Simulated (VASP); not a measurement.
Write the native input for VASP 6.6.1 that does the following.

| Property | Result |
| --- | --- |
| Task | single point |
| Functional | r2SCAN |
| Potentials or basis | VASP PAW PBE potentials, release 64 (Ga_d, Sb_d_GW) |
| Cutoff | 550 eV |
| k mesh | 8 × 8 × 8 |
| Occupations | fermi-dirac, width 0.02 eV |
| Spin | no spin polarisation |
| Dipole correction | no |
| Further INCAR settings | ALGO = Normal; EDIFF = 1e-06; NBANDS = 21 |

GaSb:

```
Ga Sb
1.0
     0.00000    3.06588    3.09654
     3.06588    0.00000    3.09654
     3.06588    3.06588    0.00000
Ga Sb
1 1
Direct
  0.00000 0.00000 0.00000
  0.25000 0.25000 0.25000
```

This cell differs from its parent crystal: uniaxial z strain +1.0%.

The input as run:

POSCAR

```
GaSb
1.0
    0.0000000000      3.0658787979      3.0965375859
    3.0658787979      0.0000000000      3.0965375859
    3.0658787979      3.0658787979      0.0000000000
Ga Sb
1 1
Direct
    0.0000000000      0.0000000000      0.0000000000
    0.2500000000      0.2500000000      0.2500000000
```

INCAR.step1

```
SYSTEM = GaSb
ALGO     = Normal         ! electronic algorithm
EDIFF    = 1E-5           ! SCF threshold, eV
ENCUT    = 550            ! plane-wave cutoff, eV
GGA      = PE             ! functional
GGA_COMPAT= .False.      
ISMEAR   = -1             ! smearing method
LASPH    = .True.         ! aspherical terms in the spheres
LCHARG   = .False.        ! write CHGCAR
LREAL    = .False.        ! projectors in reciprocal space
LWAVE    = .True.         ! write WAVECAR
NBANDS   = 21             ! bands
NELM     = 120            ! most SCF steps
PREC     = Accurate       ! precision mode
SIGMA    = 0.02           ! smearing width, eV
```

INCAR.step2

```
SYSTEM = GaSb
ALGO     = Normal         ! electronic algorithm
EDIFF    = 1E-6           ! SCF threshold, eV
ENCUT    = 550            ! plane-wave cutoff, eV
GGA_COMPAT= .False.      
ISIF     = 2              ! what is computed and relaxed
ISMEAR   = -1             ! smearing method
ISTART   = 1            
LASPH    = .True.         ! aspherical terms in the spheres
LCHARG   = .False.        ! write CHGCAR
LMIXTAU  = .True.       
LREAL    = .False.        ! projectors in reciprocal space
LWAVE    = .False.        ! write WAVECAR
METAGGA  = R2SCAN         ! meta-GGA
NBANDS   = 21             ! bands
NELM     = 120            ! most SCF steps
PREC     = Accurate       ! precision mode
SIGMA    = 0.02           ! smearing width, eV
```

KPOINTS

```
k-points
0
Gamma
  8 8 8
  0 0 0
```

Potentials or basis: VASP PAW PBE potentials, release 64 (Ga_d, Sb_d_GW).

The run is started by

```sh
$ cat potpaw_PBE.64/Ga_d/POTCAR potpaw_PBE.64/Sb_d_GW/POTCAR > POTCAR
$ cp INCAR.step1 INCAR
$ mpirun -np 1 vasp_std > vasp.out
$ cp INCAR.step2 INCAR
$ mpirun -np 1 vasp_std > vasp.out
```

Results of the run:

| Item | Value |
| --- | --- |
| Pressure | -0.5 GPa |
| Band gap on the k mesh | 0.30 eV |

Caveat: the cell differs from its parent crystal (uniaxial z strain +1.0%); semilocal functionals underestimate gaps, and a narrow one can read as zero; the PAW data sets were made with another functional, which shifts forces and pressure a little; spin-orbit coupling is left out, which moves the levels of the heavy elements.

Run time: 3.4 min on 1 thread of Intel(R) Xeon(R) Platinum 8488C (Sapphire Rapids), with other jobs on the host, peak memory 0.29 GiB.
